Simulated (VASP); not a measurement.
# ScGa5 (F-43m) in VASP: notebook

ScGa5 is run at these levels: PBE; tasks: single point.

Program: VASP 6.6.1. These are calculated values, not measurements. Logs are shortened: lines on timing, memory, paths and dates and some standing lists are left out, and cuts for length are marked.

## (1) The cell of the first run

Symmetry: F-43m, No. 216, cubic system. Conventional cell: a = 7.644 Å, b = 7.644 Å, c = 7.644 Å, α = 90.00°, β = 90.00°, γ = 90.00°. Sc (site symmetry -43m) has 16 Ga at 3.17 to 3.31 Å within 4.2 Å. Ga (site symmetry 3m) has 9 Ga at 2.69 to 3.17 Å and 3 Sc at 3.17 Å within 3.6 Å. Within 4.2 Å of Ga (site symmetry -43m) lie 12 Ga at 3.17 Å and 4 Sc at 3.31 Å.

## (2) Single point, PBE

INCAR

```
SYSTEM = ScGa5
ALGO = Normal ; EDIFF = 1E-6
ENCUT = 500 ; GGA = PE
GGA_COMPAT = .FALSE. ; ISIF = 2
ISMEAR = 0 ; LASPH = .TRUE.
LCHARG = .FALSE. ; LREAL = .FALSE.
LWAVE = .FALSE. ; NBANDS = 47
NELM = 120 ; PREC = Accurate
SIGMA = 0.2
```

KPOINTS

```
k-points
0
G
  4 4 4
  0 0 0
```

POSCAR

```
ScGa5
1.0
    0.0000000000      3.8222159422      3.8222159422
    3.8222159422      0.0000000000      3.8222159422
    3.8222159422      3.8222159422      0.0000000000
Sc Ga
1 5
Direct
    0.0000000000      0.0000000000      0.0000000000
    0.1261098325      0.6246300558      0.6246300558
    0.6246300558      0.1261098325      0.6246300558
    0.6246300558      0.6246300558      0.1261098325
    0.6246300558      0.6246300558      0.6246300558
    0.2500000000      0.2500000000      0.2500000000
```

Potentials or basis: VASP PAW PBE potentials, release 64 (Sc_sv, Ga_d).

The run is started by

```sh
$ cat potpaw_PBE.64/Sc_sv/POTCAR potpaw_PBE.64/Ga_d/POTCAR > POTCAR
$ mpirun -np 1 vasp_std > vasp.out
```

OUTCAR:

```text
SYSTEM = ScGa5
   EDIFF = 1E-6
   ENCUT = 500
   GGA = PE
   ISIF = 2
   ISMEAR = 0
   LASPH = .TRUE.
   LREAL = .FALSE.
   NELM = 120
   PREC = Accurate

 ion  position               nearest neighbor table
   1  0.000  0.000  0.000-   3 3.17   4 3.17   2 3.17   4 3.17   2 3.17   3 3.17   5 3.17   5 3.17
                             5 3.17   2 3.17   3 3.17   4 3.17
   2  0.126  0.625  0.625-   3 2.69   4 2.69   5 2.69   3 2.71   4 2.71   5 2.71   1 3.17   1 3.17
                             1 3.17
   3  0.625  0.126  0.625-   2 2.69   4 2.69   5 2.69   2 2.71   4 2.71   5 2.71   1 3.17   1 3.17
                             1 3.17
   4  0.625  0.625  0.126-   2 2.69   3 2.69   5 2.69   3 2.71   2 2.71   5 2.71   1 3.17   1 3.17
                             1 3.17
   5  0.625  0.625  0.625-   2 2.69   3 2.69   4 2.69   2 2.71   3 2.71   4 2.71   1 3.17   1 3.17
                             1 3.17
   6  0.250  0.250  0.250-

  LATTYP: Found a face centered cubic cell.
 ALAT       =     7.6444318844

  Lattice vectors:

 A1 = (   0.0000000000,   3.8222159422,   3.8222159422)
 A2 = (   3.8222159422,   0.0000000000,   3.8222159422)
 A3 = (   3.8222159422,   3.8222159422,   0.0000000000)

Analysis of symmetry for initial positions (statically):
=====================================================================
 Subroutine PRICEL returns:
 Original cell was already a primitive cell.

 Routine SETGRP: Setting up the symmetry group for a
 face centered cubic supercell.

 Subroutine GETGRP returns: Found 24 space group operations
 (whereof 24 operations were pure point group operations)
 out of a pool of 48 trial point group operations.

The static configuration has the point symmetry T_d .

Analysis of symmetry for dynamics (positions and initial velocities):
=====================================================================
 Subroutine PRICEL returns:
 Original cell was already a primitive cell.

 Routine SETGRP: Setting up the symmetry group for a
 face centered cubic supercell.

 Subroutine GETGRP returns: Found 24 space group operations
 (whereof 24 operations were pure point group operations)
 out of a pool of 48 trial point group operations.

The dynamic configuration has the point symmetry T_d .

 Subroutine INISYM returns: Found 24 space group operations
[... 87 lines left out ...]
   NELM   =    120;   NELMIN=  2; NELMDL= -5     # of ELM steps
   EDIFF  = 0.1E-05   stopping-criterion for ELM
   LREAL  =      F    real-space projection
   EDIFFG = 0.1E-04   stopping-criterion for IOM
   NSW    =      0    number of steps for IOM
   IBRION =     -1    ionic relax: 0-MD 1-quasi-New 2-CG
   NFREE  =      0    steps in history (QN), initial steepest desc. (CG)
   ISIF   =      2    stress and relaxation
   ISYM   =      2    0-nonsym 1-usesym 2-fastsym
   POTIM  = 0.5000    time-step for ionic-motion
   TEBEG  =    0.0;   TEEND  =   0.0 temperature during run
   PSTRESS=    0.0 pullay stress
   NELECT =      76.0000    total number of electrons
   NUPDOWN=      -1.0000    fix difference up-down
   EMIN   =  10.00;   EMAX   =-10.00  energy-range for DOS
   EFERMI =   0.00;   METHOD = LEGACY
   ISMEAR =     0;   SIGMA  =   0.20  broadening in eV -4-tet -1-fermi 0-gaus
   EFERMI_NEDOS =   21; number of points for ismear=-14 and -15
   IALGO  =     38    algorithm
   IMIX   =      4    mixing-type and parameters
     AMIX     =   0.40;   BMIX     =  1.00
     AMIX_MAG =   1.60;   BMIX_MAG =  1.00
  volume/ion in A,a.u.               =      18.61       125.61
  Fermi-wavevector in a.u.,A,eV,Ry     =   1.439972  2.721153 28.211956  2.073520
  Thomas-Fermi vector in A             =   2.558768
   LORBIT       =      0    0 simple, 1 ext, 2 COOP (PROOUT), +10 PAW based schemes
   GGA     = PE    functional components
   LHFCALC =     F    Hartree Fock is set to
   AEXX    =    0.0000 exact exchange contribution
   IVDW    =     0    specifies the selected vdW correction
   LEPSILON=     F    determine dielectric tensor
   LRPA    =     F    only Hartree local field effects (RPA)
 non-spin polarized calculation
 Gauss-broadening in eV      SIGMA  =   0.20
  energy-cutoff  :      500.00
  volume of cell :      111.68
 maximum number of plane-waves:      2874
   NGX = 19   NGY = 19   NGZ = 19

 number of electron      75.9999930 magnetization

 Free energy of the ion-electron system (eV)
  ---------------------------------------------------
  ext. energy  EPLUGINS =         0.00000000
  ---------------------------------------------------
  free energy    TOTEN  =       -21.98261903 eV

  energy without entropy =      -21.89438378  energy(sigma->0) =      -21.93850141

 E-fermi :   5.6482     XC(G=0): -11.0671

 val. band max:        5.5948183651   @ k =  -0.2500   0.2500   0.0000
 cond. band min:       5.6925649163   @ k =   0.5000   0.2500   0.0000
 fundamental gap:      0.0977465512
 Fermi energy:         5.6481513491

 k-point     1 :       0.0000    0.0000    0.0000
  band No.  band energies     occupation
      1     -44.4288      2.00000
      2     -23.0441      2.00000
      3     -23.0441      2.00000
      4     -23.0441      2.00000
      5      -9.5439      2.00000
      6      -9.3415      2.00000
[... 389 lines left out ...]
     46      10.2490      0.00000
     47      10.2728      0.00000

------------------------ aborting loop because EDIFF is reached ----------------------------------------

  FORCE on cell =-STRESS in cart. coord.  units (eV):
  Direction    XX          YY          ZZ          XY          YZ          ZX
  --------------------------------------------------------------------------------------
  -------------------------------------------------------------------------------------
  Total        0.0880888      0.0880888      0.0880888     -0.0000000      0.0000000      0.0000000
  in kB        1.2637335      1.2637335      1.2637335     -0.0000000      0.0000000      0.0000000
  external PRESSURE =       1.2637335 kB  Pullay stress =       0.0000000 kB

 VOLUME and BASIS-vectors are now :
 -----------------------------------------------------------------------------
  energy-cutoff  :      500.00
  volume of cell :      111.68
      direct lattice vectors                 reciprocal lattice vectors
     0.000000000  3.822215942  3.822215942    -0.130814168  0.130814168  0.130814168
     3.822215942  0.000000000  3.822215942     0.130814168 -0.130814168  0.130814168
     3.822215942  3.822215942  0.000000000     0.130814168  0.130814168 -0.130814168

 POSITION                                       TOTAL-FORCE (eV/Angst)
 -----------------------------------------------------------------------------------
      0.00000      0.00000      0.00000        -0.000000     -0.000000     -0.000000
      4.77494      2.86949      2.86949        -0.003231      0.003231      0.003231
      2.86949      4.77494      2.86949         0.003231     -0.003231      0.003231
      2.86949      2.86949      4.77494         0.003231      0.003231     -0.003231
      4.77494      4.77494      4.77494        -0.003231     -0.003231     -0.003231
      1.91111      1.91111      1.91111        -0.000000     -0.000000     -0.000000
 -----------------------------------------------------------------------------------
    total drift:                                0.000001      0.000001      0.000001

  FREE ENERGIE OF THE ION-ELECTRON SYSTEM (eV)
  ---------------------------------------------------
  free  energy   TOTEN  =       -21.9826190290 eV

  energy  without entropy=      -21.8943837818  energy(sigma->0) =      -21.93850141
```

stdout:

```text
POSCAR found type information on POSCAR ScGa
 POSCAR found :  2 types and       6 ions
 scaLAPACK will be used
 LDA part: xc-table for (Slater+PW92), standard interpolation
 POSCAR, INCAR and KPOINTS ok, starting setup
 FFT: planning ... GRIDC
 FFT: planning ... GRID_SOFT
 FFT: planning ... GRID
 WAVECAR not read
 entering main loop
```

Run time: 60 s. Hardware: 1 thread of Intel Xeon (Emerald Rapids), shared host; peak memory 0.24 GiB.

What came out:

```
Free energy            : -21.9826 eV
Pressure               : 0.1 GPa
Largest force          : 0.006 eV/Å
Band gap on the k mesh : zero (bands 38 and 39 overlap by 1.82 eV)
```

Forces on the atoms (eV/Å):
```
Sc   0.000  0.000  0.000
Ga  -0.003  0.003  0.003
Ga   0.003 -0.003  0.003
Ga   0.003  0.003 -0.003
Ga  -0.003 -0.003 -0.003
Ga   0.000  0.000  0.000
```

Levels at points of the mesh, in eV from the Fermi level:
| k point | band 36 | band 37 | band 38 | band 39 | band 40 | band 41 |
| --- | --- | --- | --- | --- | --- | --- |
| (0.00, 0.00, 0.00) | -2.52 | -2.52 | -2.52 | -1.13 | -1.13 | 1.57 |
| (0.50, 0.00, 0.00) | -2.31 | -1.99 | 0.15 | 0.15 | 1.73 | 2.16 |
| (0.50, 0.50, 0.00) | 0.22 | 0.59 | 0.59 | 1.15 | 1.18 | 2.07 |

## (3) Single point, PBE

INCAR

```
SYSTEM = ScGa5
PREC = Accurate
ENCUT = 500
EDIFF = 1E-6
ISMEAR = 0
SIGMA = 0.1
LREAL = .FALSE.
LASPH = .TRUE.
NELM = 120
ALGO = Normal
ISIF = 2
LWAVE = .FALSE.
LCHARG = .TRUE.
GGA = PE
LELF = .TRUE.
LVHAR = .TRUE.
NBANDS = 47
GGA_COMPAT = .FALSE.
```

KPOINTS

```
regular mesh
0
G
  4 4 4
  0 0 0
```

POSCAR

```
ScGa5
1.0
    0.0000000000      3.8229786784      3.8229786784
    3.8229786784      0.0000000000      3.8229786784
    3.8229786784      3.8229786784      0.0000000000
Sc Ga
1 5
Direct
    0.5000000000      0.5000000000      0.5000000000
    0.1246042577      0.6261872270      0.1246042577
    0.1246042577      0.1246042577      0.1246042577
    0.6261872270      0.1246042577      0.1246042577
    0.1246042577      0.1246042577      0.6261872270
    0.7500000000      0.7500000000      0.7500000000
```

Potentials or basis: VASP PAW PBE potentials, release 64 (Sc_sv, Ga_d).

The run is started by

```sh
$ cat potpaw_PBE.64/Sc_sv/POTCAR potpaw_PBE.64/Ga_d/POTCAR > POTCAR
$ mpirun -np 1 vasp_std > vasp.out
```

It took 69 s on 1 thread of Intel Xeon 8481C, shared host; peak memory 0.24 GiB.

Results (log left out):

```yaml
Free_energy: -21.9437 eV
Pressure: 0.1 GPa
Largest_force: 0.010 eV/Å
Band_gap_on_the_k_mesh: zero (bands 38 and 39 overlap by 1.82 eV)
```

Forces on the atoms (eV/Å):
```
Sc   0.000  0.000  0.000
Ga   0.006 -0.006  0.006
Ga  -0.006 -0.006 -0.006
Ga  -0.006  0.006  0.006
Ga   0.006  0.006 -0.006
Ga   0.000  0.000  0.000
```

Levels at points of the mesh, in eV from the Fermi level:
```csv
k point,band 34,band 35,band 36,band 37,band 38,band 39,band 40,band 41,band 42,band 43
"(0.00, 0.00, 0.00)",-3.35,-3.31,-2.53,-2.53,-2.53,-1.14,-1.14,1.55,1.55,1.55
"(0.50, 0.00, 0.00)",-4.15,-2.33,-2.33,-2.01,0.13,0.13,1.71,2.13,2.13,2.18
"(0.50, 0.50, 0.00)",-5.16,-3.36,0.20,0.57,0.57,1.13,1.16,2.05,2.68,2.68
```

## (4) Single point, PBE

INCAR

```
ALGO = Normal ; EDIFF = 1E-6
ENCUT = 500 ; GGA = PE
GGA_COMPAT = F ; ISIF = 2
ISMEAR = 0 ; LASPH = T
LCHARG = F ; LREAL = F
LWAVE = F ; NBANDS = 47
NELM = 120 ; PREC = Accurate
SIGMA = 0.2
```

KPOINTS

```
k-points
0
Gamma
  4 4 4
```

POSCAR

```
ScGa5
1.0
    0.0000000000      3.8229786784      3.8229786784
    3.8229786784      0.0000000000      3.8229786784
    3.8229786784      3.8229786784      0.0000000000
Sc Ga
1 5
Direct
    0.5000000000      0.5000000000      0.5000000000
    0.8753957423      0.8753957423      0.8753957423
    0.8753957423      0.8753957423      0.3738127730
    0.8753957423      0.3738127730      0.8753957423
    0.3738127730      0.8753957423      0.8753957423
    0.2500000000      0.2500000000      0.2500000000
```

The run is started by

```sh
$ cat potpaw_PBE.64/Sc_sv/POTCAR potpaw_PBE.64/Ga_d/POTCAR > POTCAR
$ mpirun -np 1 vasp_std > vasp.out
```

Run time: 64 s. Hardware: 1 thread of Intel Xeon (Emerald Rapids), shared host; peak memory 0.24 GiB.

It converged, with:

```
Free energy            : -21.9827 eV
Pressure               : 0.1 GPa
Band gap on the k mesh : zero (bands 38 and 39 overlap by 1.82 eV)
```

Levels at points of the mesh, in eV from the Fermi level:
```
           k point  band 34  band 35  band 36  band 37  band 38  band 39  band 40  band 41  band 42  band 43
(0.00, 0.00, 0.00)    -3.33    -3.29    -2.52    -2.52    -2.52    -1.12    -1.12     1.57     1.57     1.57
(0.50, 0.00, 0.00)    -4.13    -2.31    -2.31    -1.99     0.15     0.15     1.73     2.15     2.15     2.20
(0.50, 0.50, 0.00)    -5.14    -3.34     0.22     0.59     0.59     1.15     1.18     2.07     2.70     2.70
```

## (5) Summary

```csv
cell,smearing,gap on the mesh (eV),pressure (GPa),largest force (eV/Å)
"a = 5.405 Å, angles 60.0°, 6 atoms",gaussian 0.2 eV,none,0.1,0.01
"a = 5.407 Å, angles 60.0°, 6 atoms",gaussian 0.1 eV,none,0.1,0.01
"a = 5.407 Å, angles 60.0°, 6 atoms",gaussian 0.2 eV,none,0.1,-
```

Alike in all rows: task single point; level PBE; potentials or basis VASP PAW PBE potentials, release 64 (Sc_sv, Ga_d); no spin polarisation; k mesh 4 × 4 × 4; cutoff (eV) 500.

Total energies depend on the potentials used, so only differences within one code and one set of settings carry meaning.

The gap in the log of VASP goes by the Fermi energy; the results here count the filled bands.